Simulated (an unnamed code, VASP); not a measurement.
## Ca2SiN2: VASP beside the unnamed code

The input INCAR:

```
ALGO = Normal
EDIFF = 1E-7
EDIFFG = -0.04
ENCUT = 600
GGA = PE
GGA_COMPAT = F
IBRION = 2
ISIF = 3
ISMEAR = 0
ISPIN = 2
KPAR = 4
LASPH = T
LCHARG = F
LORBIT = 11
LREAL = F
LWAVE = F
MAGMOM = 0 0 0 0 0 0 1 1 1 1
NELM = 200
NELMIN = 4
NSW = 90
PREC = Accurate
SIGMA = 0.1
```

The input KPOINTS:

```
k-points
0
Gamma
  4 4 6
```

File POSCAR:

```
Ca2SiN2
1.0
    7.1178276600      0.0000000000      0.0000000000
    0.0000000000      7.1178276600      0.0000000000
    0.0000000000      0.0000000000      3.4941703200
Ca Si N
4 2 4
Direct
    0.6719936100      0.1719936100      0.5000000000
    0.3280063900      0.8280063900      0.5000000000
    0.1719936100      0.3280063900      0.5000000000
    0.8280063900      0.6719936100      0.5000000000
    0.0000000000      0.0000000000      0.0000000000
    0.5000000000      0.5000000000      0.0000000000
    0.1282306400      0.6282306400      0.0000000000
    0.8717693600      0.3717693600      0.0000000000
    0.6282306400      0.8717693600      0.0000000000
    0.3717693600      0.1282306400      0.0000000000
```

Input for the unnamed code:

```yaml
crystal:
  lattice:
    - [7.11782766, 0.0, 0.0]
    - [0.0, 7.11782766, 0.0]
    - [0.0, 0.0, 3.49417032]
  atoms:
    - { symbol: Ca, position: [0.67199361, 0.17199361, 0.5] }
    - { symbol: Ca, position: [0.32800639, 0.82800639, 0.5] }
    - { symbol: Ca, position: [0.17199361, 0.32800639, 0.5] }
    - { symbol: Ca, position: [0.82800639, 0.67199361, 0.5] }
    - { symbol: Si, position: [0.0, 0.0, 0.0] }
    - { symbol: Si, position: [0.5, 0.5, 0.0] }
    - { symbol: "N", position: [0.12823064, 0.62823064, 0.0], spin: 1.0 }
    - { symbol: "N", position: [0.87176936, 0.37176936, 0.0], spin: 1.0 }
    - { symbol: "N", position: [0.62823064, 0.87176936, 0.0], spin: 1.0 }
    - { symbol: "N", position: [0.37176936, 0.12823064, 0.0], spin: 1.0 }
basis:
  ecutwfc: 420
kpoints:
  mp_grid: { grid: [4, 4, 6] }
hamiltonian:
  xc: pbe
scf:
  occupations: { method: gaussian, width: 0.1 }
  lower_state_search: "off"
output:
  forces: true
  stress: true
  eigenvalues: true
  populations: true
magnetization:
  spin_polarized: true
relax:
  adjacent_minimum: "off"
  f_tol: 0.04
  max_steps: 70
  cell: { stress_tol: 0.4 }
```

Change from the starting cell: species swapped into the La2CdAu2 type (P4/mbm, No. 127).

Alike in both runs: task relaxation of cell and atoms; functional PBE; k mesh 4 × 4 × 6; occupations gaussian, width 0.1 eV; collinear spin.

|  | VASP | unnamed code |
| --- | --- | --- |
| version | VASP 6.6.1 | unnamed code |
| potentials or method | VASP PAW PBE potentials, release 64 (Ca_sv, Si, N), cutoff 600 eV | scalar-relativistic, plane waves, PAW |
| valence electrons in the cell | 68 | 68 |

VASP gave:

```
gap on the k mesh at the Fermi level, each at its own relaxed structure (eV) : none
net moment per atom (μB)                                                     : 0.00
relaxed volume (Å³/atom)                                                     : 13.41
relaxed cell length with the largest relative difference (Å)                 : 3.470
```

Q: Estimate the unnamed code's values.

A: gap on the k mesh at the Fermi level, each at its own relaxed structure (eV): none; net moment per atom (μB): 0.00; relaxed volume (Å³/atom): 13.39; relaxed cell length with the largest relative difference (Å): 3.465.

A gap of «none» marks a metal or a gap that the smearing closes. The unnamed code's warnings: seeded moment not kept.

Noted on VASP's run: the volume moved by over 15 %.

Time and hardware:

|  | VASP | unnamed code |
| --- | --- | --- |
| wall time | not given | 11 min |
| run on | 4 cores (one MPI rank each) | 1 thread |
| processor | Intel Xeon 6975P-C (Granite Rapids) | Intel Xeon at 2.5 GHz (Skylake/Cascade Lake) |
| launch command | `mpirun -np 4 vasp_std > vasp.out` | `dft run input.yaml --threads 1 --pin off --max-ram 2560MiB --backend cpu --events-out ev --progress --plain --runs-dir out` |

Each time is that of a single run on a host shared with other jobs, which can slow it. The unnamed code's time covers its whole relaxation, of 8 steps. The unnamed code was a development build.
